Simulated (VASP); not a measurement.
Wanted: the native input for a VASP 6.6.1 run.

| Quantity | Value |
| --- | --- |
| Task | single point |
| Functional | PBEsol |
| Potentials or basis | VASP PAW PBE potentials, release 64 (Os, Cl, Br) |
| Cutoff | 520 eV |
| k mesh | 12 × 12 × 1 |
| Occupations | fermi-dirac, width 0.02 eV |
| Spin | no spin polarisation |
| Dipole correction | yes |
| Further INCAR settings | ALGO = Normal; EDIFF = 1e-06; NBANDS = 18 |

The structure of OsBrCl lies in POSCAR:

```
OsBrCl
1.0
    3.5060071787      0.0000000000      0.0000000000
   -1.7530035894      3.0362912826      0.0000000000
    0.0000000000      0.0000000000     30.3612913624
Os Cl Br
1 1 1
Direct
    0.3333333333      0.6666666667      0.2897948875
    0.6666666667      0.3333333333      0.3500323641
    0.6666666667      0.3333333333      0.2494629857
```

One way to write it, as run:

INCAR

```
SYSTEM = OsBrCl
PREC = Accurate ; ENCUT = 520
EDIFF = 1E-6 ; ISMEAR = -1
SIGMA = 0.02 ; LREAL = .FALSE.
LASPH = .TRUE. ; NELM = 80
ALGO = Normal ; ISIF = 2
LWAVE = .FALSE. ; LCHARG = .FALSE.
LDIPOL = .TRUE. ; IDIPOL = 3
DIPOL = 0.5 0.5 0.296 ; GGA = PS
NBANDS = 18
```

KPOINTS

```
regular mesh
0
G
  12 12 1
  0 0 0
```

Potentials or basis: VASP PAW PBE potentials, release 64 (Os, Cl, Br).

Run with:

```bash
$ cat potpaw_PBE.64/Os/POTCAR potpaw_PBE.64/Cl/POTCAR potpaw_PBE.64/Br/POTCAR > POTCAR
$ mpirun -np 1 vasp_std > vasp.out
```

It gave:

```json
{
 "Largest force": "0.110 eV/Å",
 "Band gap on the k mesh": "0.32 eV (least direct gap 0.82 eV)"
}
```

Caveat: the PAW data sets were made with another functional, which shifts forces and pressure a little; spin-orbit coupling is left out, which moves the levels of the heavy elements.

It took 5.1 min on 1 thread of AMD EPYC 7R43 64-Core Processor (Zen 3) (shared host), peak memory 0.46 GiB.
